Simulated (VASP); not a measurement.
Input of a VASP 6.6.1 run:

INCAR

```
SYSTEM = MgSnO2
PREC = Accurate
ENCUT = 600
EDIFF = 1E-6
ISMEAR = 0
SIGMA = 0.1
LREAL = .False.
LASPH = .True.
NELM = 120
ALGO = Normal
ISIF = 2
LWAVE = .False.
LCHARG = .True.
GGA = PE
LELF = .True.
LVHAR = .True.
NBANDS = 22
GGA_COMPAT = .False.
```

File KPOINTS:

```
Automatic mesh
0
Gamma
  6 6 4
  0 0 0
```

POSCAR

```
MgSnO2
1.0
    3.5888175669      0.0000000000      0.0000000000
    0.0000000000      3.4320908210      0.0000000000
   -1.3247386245      0.0000000000      5.1412253594
Mg Sn O
1 1 2
Direct
    0.4994121583      0.0000000000      0.5061734796
    0.9892478463      0.5000000000      0.9659233306
    0.4192355805      0.5000000000      0.3084876595
    0.0921044149      0.0000000000      0.7194155302
```

Potentials or basis: VASP PAW PBE potentials, release 64 (Mg, Sn_d, O).

Launch:

```sh
$ cat potpaw_PBE.64/Mg/POTCAR potpaw_PBE.64/Sn_d/POTCAR potpaw_PBE.64/O/POTCAR > POTCAR
$ mpirun -np 1 vasp_std > vasp.out
```

Predict the largest force.

0.066 eV/Å.

What does it give for the pressure?

-0.2 GPa.

What does it give for the band gap on the k mesh?

1.34 eV (least direct gap 1.85 eV).

Forces on the atoms (eV/Å):
```
Mg   0.000  0.000  0.017
Sn  -0.064  0.000 -0.016
O    0.033  0.000  0.055
O    0.032  0.000 -0.057
```

Caveat: spin-orbit coupling is left out, which moves the levels of the heavy elements. A k mesh can miss the band edges.

The PBE single point behind this (4 atoms in its input) needed 74 s on one MPI rank of Intel Xeon 8259CL. The host was shared, so the time is rough.
